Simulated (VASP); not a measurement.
A run of VASP 6.6.1 is set up as follows.

The input INCAR:

```
SYSTEM = ScCu
ALGO = Normal ; EDIFF = 1E-6
ENCUT = 520 ; GGA = CA
ISIF = 2 ; ISMEAR = -1
LASPH = .True. ; LCHARG = .False.
LREAL = .False. ; LWAVE = .False.
NBANDS = 18 ; NELM = 100
PREC = Accurate ; SIGMA = 0.05
```

Contents of KPOINTS:

```
k-points
0
Gamma
  11 11 11
  0 0 0
```

The input POSCAR:

```
ScCu
1.0
    3.2560000000     -0.0162800000     -0.0162800000
   -0.0162800000      3.2560000000     -0.0162800000
   -0.0162800000     -0.0162800000      3.2560000000
Sc Cu
1 1
Direct
    0.5000000000      0.5000000000      0.5000000000
    0.0000000000      0.0000000000      0.0000000000
```

Potentials or basis: VASP PAW LDA potentials, release 64 (Sc_sv, Cu).

Launch:

```console
$ cat potpaw_LDA.64/Sc_sv/POTCAR potpaw_LDA.64/Cu/POTCAR > POTCAR
$ mpirun -np 1 vasp_std > vasp.out
```

Question: Predict the pressure.

Answer: -6.9 GPa.

Question: What does it give for the band gap on the k mesh?

Answer: Zero (bands 11 and 12 overlap by 1.84 eV).

Stress tensor (GPa, compression positive):
```
-6.94  0.41  0.41
 0.41 -6.94  0.41
 0.41  0.41 -6.94
```

Caveat: the cell differs from its parent crystal (equal xy, yz and zx shear strains of -1 %); the cell stands under tension.

Run time: the LDA single point behind this (2 atoms in its input) needed 53 s (wall time) on one MPI rank of virtual AMD Turin. The host was shared with other jobs.
